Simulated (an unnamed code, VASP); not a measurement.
In in VASP and in the unnamed code

```
In
1.0
     5.98133    0.00000    0.00000
     0.00000    5.98133    0.00000
     0.00000    0.00000    5.98133
In
8
Direct
  0.50000 0.50000 0.50000
  0.00000 0.00000 0.00000
  0.25000 0.00000 0.50000
  0.50000 0.25000 0.00000
  0.50000 0.75000 0.00000
  0.75000 0.00000 0.50000
  0.00000 0.50000 0.75000
  0.00000 0.50000 0.25000
```

Alike in both runs: task relaxation of cell and atoms; functional r2SCAN; k mesh 6 × 6 × 6; occupations gaussian, width 0.1 eV; no spin polarisation.

|  | VASP | unnamed code |
| --- | --- | --- |
| version | VASP 6.6.1 | unnamed code |
| potentials or method | VASP PAW PBE potentials, release 64 (In_d) | scalar-relativistic, plane waves, PAW |
| plane-wave cutoff (eV) | 550 | 500 |
| valence electrons in the cell | 104 | 104 |

|  | VASP | unnamed code | unnamed code less VASP |
| --- | --- | --- | --- |
| gap on the k mesh at the Fermi level, each at its own relaxed structure (eV) | none | none | - |
| relaxed volume (Å³/atom) | 27.05 | 27.07 | +0.018 |
| relaxed length of the cell vector where the two differ most in proportion (Å) | 6.004 | 6.005 | +0.0014 |

VASP's potentials were made for PBE, not for r2SCAN. A gap of «none» marks a metal or a gap that the smearing closes.
